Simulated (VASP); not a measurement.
# Pd2Ru (Fd-3m) in VASP: single point with PBE

Aim: the single point of Pd2Ru with PBE.

Everything below comes from runs of VASP 6.6.1. Logs are shortened: lines on timing, memory, paths and dates and some standing lists are left out, and cuts for length are marked.

### Step 1. The cell of the first run

The structure is cubic, space group Fd-3m (No. 227). Conventional cell: a = 7.200 Å, b = 7.200 Å, c = 7.200 Å, α = 90.00°, β = 90.00°, γ = 90.00°. Within 3.9 Å of Ru (site symmetry -43m) lie 12 Pd at 2.98 Å and 4 Ru at 3.12 Å. Pd (site symmetry -3m) has 6 Pd at 2.55 Å and 6 Ru at 2.98 Å within 3.4 Å.

### Step 2. Single point, PBE

The input, INCAR:

```
SYSTEM = Pd2Ru
PREC = Accurate
ENCUT = 500
EDIFF = 1E-6
ISMEAR = 0
SIGMA = 0.1
LREAL = .False.
LASPH = .True.
NELM = 120
ALGO = Normal
ISIF = 2
LWAVE = .False.
LCHARG = .True.
GGA = PE
LELF = .True.
LVHAR = .True.
NBANDS = 43
GGA_COMPAT = .False.
```

The input, KPOINTS:

```
Automatic mesh
0
Gamma
  6 6 6
  0 0 0
```

The input, POSCAR:

```
Pd2Ru
1.0
    0.0000000000      3.5999628724      3.5999628724
    3.5999628724      0.0000000000      3.5999628724
    3.5999628724      3.5999628724      0.0000000000
Ru Pd
2 4
Direct
    0.5000000000      0.5000000000      0.5000000000
    0.7500000000      0.7500000000      0.7500000000
    0.1250000000      0.1250000000      0.1250000000
    0.6250000000      0.1250000000      0.1250000000
    0.1250000000      0.1250000000      0.6250000000
    0.1250000000      0.6250000000      0.1250000000
```

Potentials or basis: VASP PAW PBE potentials, release 64 (Ru_pv, Pd).

On the command line:

```sh
cat potpaw_PBE.64/Ru_pv/POTCAR potpaw_PBE.64/Pd/POTCAR > POTCAR
mpirun -np 1 vasp_std > vasp.out
```

OUTCAR:

```text
SYSTEM = Pd2Ru
   PREC = Accurate
   ENCUT = 500
   EDIFF = 1E-6
   ISMEAR = 0
   LREAL = .False.
   LASPH = .True.
   NELM = 120
   ISIF = 2
   GGA = PE

 ion  position               nearest neighbor table
   1  0.500  0.500  0.500-   4 2.98   6 2.98   6 2.98   3 2.98   4 2.98   5 2.98   3 2.98   3 2.98
                             5 2.98   4 2.98   5 2.98   6 2.98   2 3.12   2 3.12   2 3.12   2 3.12
   2  0.750  0.750  0.750-   4 2.98   6 2.98   3 2.98   3 2.98   4 2.98   5 2.98   3 2.98   5 2.98
                             6 2.98   4 2.98   5 2.98   6 2.98   1 3.12   1 3.12   1 3.12   1 3.12
   3  0.125  0.125  0.125-   4 2.55   5 2.55   6 2.55   5 2.55   6 2.55   4 2.55   1 2.98   2 2.98
                             1 2.98   2 2.98   1 2.98   2 2.98
   4  0.625  0.125  0.125-   3 2.55   5 2.55   6 2.55   3 2.55   5 2.55   6 2.55   1 2.98   2 2.98
                             2 2.98   1 2.98   1 2.98   2 2.98
   5  0.125  0.125  0.625-   3 2.55   3 2.55   4 2.55   6 2.55   6 2.55   4 2.55   1 2.98   2 2.98
                             1 2.98   2 2.98   1 2.98   2 2.98
   6  0.125  0.625  0.125-   3 2.55   5 2.55   3 2.55   4 2.55   5 2.55   4 2.55   1 2.98   2 2.98
                             1 2.98   2 2.98   1 2.98   2 2.98

  LATTYP: Found a face centered cubic cell.
 ALAT       =     7.1999257448

  Lattice vectors:

 A1 = (   0.0000000000,   3.5999628724,   3.5999628724)
 A2 = (   3.5999628724,   0.0000000000,   3.5999628724)
 A3 = (   3.5999628724,   3.5999628724,   0.0000000000)

Analysis of symmetry for initial positions (statically):
=====================================================================
 Subroutine PRICEL returns:
 Original cell was already a primitive cell.

 Routine SETGRP: Setting up the symmetry group for a
 face centered cubic supercell.

 Subroutine GETGRP returns: Found 48 space group operations
 (whereof 24 operations were pure point group operations)
 out of a pool of 48 trial point group operations.

The static configuration has the point symmetry T_d .
 The point group associated with its full space group is O_h .

Analysis of symmetry for dynamics (positions and initial velocities):
=====================================================================
 Subroutine PRICEL returns:
 Original cell was already a primitive cell.

 Routine SETGRP: Setting up the symmetry group for a
 face centered cubic supercell.

 Subroutine GETGRP returns: Found 48 space group operations
 (whereof 24 operations were pure point group operations)
 out of a pool of 48 trial point group operations.

The dynamic configuration has the point symmetry T_d .
 The point group associated with its full space group is O_h .

 Subroutine INISYM returns: Found 48 space group operations
 (whereof 24 operations are pure point group operations),
 and found     1 'primitive' translations

----------------------------------------------------------------------------------------

                                     Primitive cell

  volume of cell :      93.3091

  direct lattice vectors                    reciprocal lattice vectors
     0.000000000  3.599962872  3.599962872    -0.138890321  0.138890321  0.138890321
     3.599962872  0.000000000  3.599962872     0.138890321 -0.138890321  0.138890321
     3.599962872  3.599962872  0.000000000     0.138890321  0.138890321 -0.138890321

  length of vectors
     5.091116318  5.091116318  5.091116318     0.240565093  0.240565093  0.240565093

  position of ions in fractional coordinates (direct lattice)
     0.500000000  0.500000000  0.500000000
     0.750000000  0.750000000  0.750000000
     0.125000000  0.125000000  0.125000000
     0.625000000  0.125000000  0.125000000
     0.125000000  0.125000000  0.625000000
     0.125000000  0.625000000  0.125000000

  ion indices of the primitive-cell ions
   primitive index   ion index
                 1           1
                 2           2
                 3           3
                 4           4
                 5           5
                 6           6

----------------------------------------------------------------------------------------

 KPOINTS: Automatic mesh

Automatic generation of k-mesh.
 Grid dimensions read from file:
 generate k-points for:    6    6    6

 Generating k-lattice:

  Cartesian coordinates                     Fractional coordinates (reciprocal lattice)
    -0.023148387  0.023148387  0.023148387     0.166666667  0.000000000  0.000000000
     0.023148387 -0.023148387  0.023148387     0.000000000  0.166666667  0.000000000
     0.023148387  0.023148387 -0.023148387     0.000000000  0.000000000  0.166666667

  Length of vectors
     0.040094182  0.040094182  0.040094182

  Shift w.r.t. Gamma in fractional coordinates (k-lattice)
     0.000000000  0.000000000  0.000000000

 Subroutine IBZKPT returns following result:
 ===========================================

 Found     16 irreducible k-points:

 Following reciprocal coordinates:
            Coordinates               Weight
  0.000000  0.000000  0.000000      1.000000
  0.166667  0.000000  0.000000      8.000000
  0.333333  0.000000  0.000000      8.000000
  0.500000  0.000000  0.000000      4.000000
  0.166667  0.166667  0.000000      6.000000
  0.333333  0.166667  0.000000     24.000000
[... 8 lines left out ...]
 -0.333333  0.333333  0.166667     24.000000
 -0.333333  0.500000  0.166667     12.000000
   k-points           NKPTS =     16   k-points in BZ     NKDIM =     16   number of bands    NBANDS=     43
   number of dos      NEDOS =    301   number of ions     NIONS =      6
   total plane-waves  NPLWV =  64000
   dimension x,y,z NGX =    40 NGY =   40 NGZ =   40
   dimension x,y,z NGXF=    80 NGYF=   80 NGZF=   80
   ions per type =               2   4
   NGX,Y,Z   is equivalent  to a cutoff of  13.06, 13.06, 13.06 a.u.
   NGXF,Y,Z  is equivalent  to a cutoff of  26.12, 26.12, 26.12 a.u.
 SYSTEM =  Pd2Ru
   PREC   = accura    normal or accurate (medium, high low for compatibility)
   ISTART =      0    job   : 0-new  1-cont  2-samecut
   ICHARG =      2    charge: 1-file 2-atom 10-const
   ISPIN  =      1    spin polarized calculation?
   LNONCOLLINEAR =      F non collinear calculations
   LSORBIT =      F    spin-orbit coupling
   LASPH  =      T    aspherical Exc in radial PAW
   ENCUT  =  500.0 eV  36.75 Ry    6.06 a.u.   9.28  9.28  9.28*2*pi/ulx,y,z
   NELM   =    120;   NELMIN=  2; NELMDL= -5     # of ELM steps
   EDIFF  = 0.1E-05   stopping-criterion for ELM
   LREAL  =      F    real-space projection
   EDIFFG = 0.1E-04   stopping-criterion for IOM
   NSW    =      0    number of steps for IOM
   IBRION =     -1    ionic relax: 0-MD 1-quasi-New 2-CG
   NFREE  =      0    steps in history (QN), initial steepest desc. (CG)
   ISIF   =      2    stress and relaxation
   ISYM   =      2    0-nonsym 1-usesym 2-fastsym
   POTIM  = 0.5000    time-step for ionic-motion
   TEBEG  =    0.0;   TEEND  =   0.0 temperature during run
   PSTRESS=    0.0 pullay stress
   NELECT =      68.0000    total number of electrons
   NUPDOWN=      -1.0000    fix difference up-down
   EMIN   =  10.00;   EMAX   =-10.00  energy-range for DOS
   EFERMI =   0.00;   METHOD = LEGACY
   ISMEAR =     0;   SIGMA  =   0.10  broadening in eV -4-tet -1-fermi 0-gaus
   EFERMI_NEDOS =   21; number of points for ismear=-14 and -15
   IALGO  =     38    algorithm
   IMIX   =      4    mixing-type and parameters
     AMIX     =   0.40;   BMIX     =  1.00
     AMIX_MAG =   1.60;   BMIX_MAG =  1.00
  volume/ion in A,a.u.               =      15.55       104.95
  Fermi-wavevector in a.u.,A,eV,Ry     =   1.473227  2.783996 29.530070  2.170399
  Thomas-Fermi vector in A             =   2.588146
   LORBIT       =      0    0 simple, 1 ext, 2 COOP (PROOUT), +10 PAW based schemes
   GGA     = PE    functional components
   LHFCALC =     F    Hartree Fock is set to
   AEXX    =    0.0000 exact exchange contribution
   IVDW    =     0    specifies the selected vdW correction
   LEPSILON=     F    determine dielectric tensor
   LRPA    =     F    only Hartree local field effects (RPA)
 non-spin polarized calculation
 Gauss-broadening in eV      SIGMA  =   0.10
  energy-cutoff  :      500.00
  volume of cell :       93.31
 maximum number of plane-waves:      2421
 NGX is ok and might be reduce to    40

 number of electron      68.0000004 magnetization

 Free energy of the ion-electron system (eV)
  ---------------------------------------------------
  ext. energy  EPLUGINS =         0.00000000
  ---------------------------------------------------
  free energy    TOTEN  =       -35.47778295 eV

  energy without entropy =      -35.39485365  energy(sigma->0) =      -35.43631830

 E-fermi :   9.7652     XC(G=0): -12.9921

 val. band max:        9.7450486321   @ k =   0.5000   0.1667   0.0000
 cond. band min:       9.7708466862   @ k =  -0.3333   0.3333   0.1667
 fundamental gap:      0.0257980541
 Fermi energy:         9.7652189623

 k-point     1 :       0.0000    0.0000    0.0000
  band No.  band energies     occupation
      1     -32.7197      2.00000
      2     -32.7197      2.00000
      3     -32.7197      2.00000
      4     -32.6575      2.00000
      5     -32.6575      2.00000
      6     -32.6575      2.00000
[... 35 lines left out ...]
     42      17.0493      0.00000
     43      17.4502      0.00000

 k-point     2 :       0.1667    0.0000    0.0000
  band No.  band energies     occupation
      1     -32.7210      2.00000
      2     -32.7210      2.00000
      3     -32.7183      2.00000
      4     -32.6590      2.00000
      5     -32.6562      2.00000
      6     -32.6562      2.00000
[... 35 lines left out ...]
     42      17.0055      0.00000
     43      17.1440      0.00000

 k-point     3 :       0.3333    0.0000    0.0000
  band No.  band energies     occupation
      1     -32.7233      2.00000
      2     -32.7233      2.00000
      3     -32.7161      2.00000
      4     -32.6617      2.00000
      5     -32.6538      2.00000
      6     -32.6538      2.00000
[... 35 lines left out ...]
     42      16.7985      0.00000
     43      16.8175      0.00000

 k-point     4 :       0.5000    0.0000    0.0000
  band No.  band energies     occupation
      1     -32.7244      2.00000
      2     -32.7244      2.00000
      3     -32.7153      2.00000
      4     -32.6627      2.00000
      5     -32.6526      2.00000
      6     -32.6526      2.00000
[... 495 lines left out ...]
     42      15.7955      0.00000
     43      17.5959      0.00000

 k-point    15 :      -0.3333    0.3333    0.1667
  band No.  band energies     occupation
      1     -32.7304      2.00000
      2     -32.7277      2.00000
      3     -32.6993      2.00000
      4     -32.6781      2.00000
      5     -32.6495      2.00000
      6     -32.6472      2.00000
[... 35 lines left out ...]
     42      16.8221      0.00000
     43      18.1001      0.00000

 k-point    16 :      -0.3333    0.5000    0.1667
  band No.  band energies     occupation
      1     -32.7299      2.00000
      2     -32.7299      2.00000
      3     -32.6887      2.00000
      4     -32.6887      2.00000
      5     -32.6475      2.00000
      6     -32.6475      2.00000
[... 35 lines left out ...]
     42      15.2028      0.00000
     43      18.6194      0.00000

------------------------ aborting loop because EDIFF is reached ----------------------------------------

  FORCE on cell =-STRESS in cart. coord.  units (eV):
  Direction    XX          YY          ZZ          XY          YZ          ZX
  --------------------------------------------------------------------------------------
  -------------------------------------------------------------------------------------
  Total       -0.1737932     -0.1737932     -0.1737932      0.0000000      0.0000000      0.0000000
  in kB       -2.9841412     -2.9841412     -2.9841412      0.0000000      0.0000000      0.0000000
  external PRESSURE =      -2.9841412 kB  Pullay stress =       0.0000000 kB

 VOLUME and BASIS-vectors are now :
 -----------------------------------------------------------------------------
  energy-cutoff  :      500.00
  volume of cell :       93.31
      direct lattice vectors                 reciprocal lattice vectors
     0.000000000  3.599962872  3.599962872    -0.138890321  0.138890321  0.138890321
     3.599962872  0.000000000  3.599962872     0.138890321 -0.138890321  0.138890321
     3.599962872  3.599962872  0.000000000     0.138890321  0.138890321 -0.138890321

 POSITION                                       TOTAL-FORCE (eV/Angst)
 -----------------------------------------------------------------------------------
      3.59996      3.59996      3.59996         0.000000      0.000000      0.000000
      5.39994      5.39994      5.39994        -0.000000     -0.000000     -0.000000
      0.89999      0.89999      0.89999        -0.000000     -0.000000      0.000000
      0.89999      2.69997      2.69997        -0.000000     -0.000000      0.000000
      2.69997      2.69997      0.89999        -0.000000     -0.000000      0.000000
      2.69997      0.89999      2.69997        -0.000000     -0.000000      0.000000
 -----------------------------------------------------------------------------------
    total drift:                               -0.000000     -0.000000      0.000000

  FREE ENERGIE OF THE ION-ELECTRON SYSTEM (eV)
  ---------------------------------------------------
  free  energy   TOTEN  =       -35.4777829502 eV

  energy  without entropy=      -35.3948536476  energy(sigma->0) =      -35.43631830
```

It took 70 s on 1 thread of Intel Xeon 8481C, shared host; peak memory 0.26 GiB.

What came out:

| Property | Result |
| --- | --- |
| Free energy | -35.4778 eV |
| Pressure | -0.3 GPa |
| Band gap on the k mesh | zero (bands 34 and 35 overlap by 0.50 eV) |

Levels at points of the mesh, in eV from the Fermi level:
| k point | band 30 | band 31 | band 32 | band 33 | band 34 | band 35 | band 36 | band 37 | band 38 | band 39 |
| --- | --- | --- | --- | --- | --- | --- | --- | --- | --- | --- |
| (0.00, 0.00, 0.00) | -0.45 | -0.45 | -0.45 | 0.40 | 0.40 | 0.48 | 0.48 | 0.48 | 2.07 | 4.48 |
| (0.50, 0.00, 0.00) | -1.02 | -1.02 | -0.46 | -0.42 | 0.08 | 0.08 | 0.43 | 0.43 | 0.48 | 2.96 |
| (0.50, 0.50, 0.00) | -1.32 | -0.64 | -0.64 | -0.10 | -0.10 | 0.20 | 0.20 | 0.20 | 0.20 | 2.43 |

The gap in the log of VASP goes by the Fermi energy; the results here count the filled bands.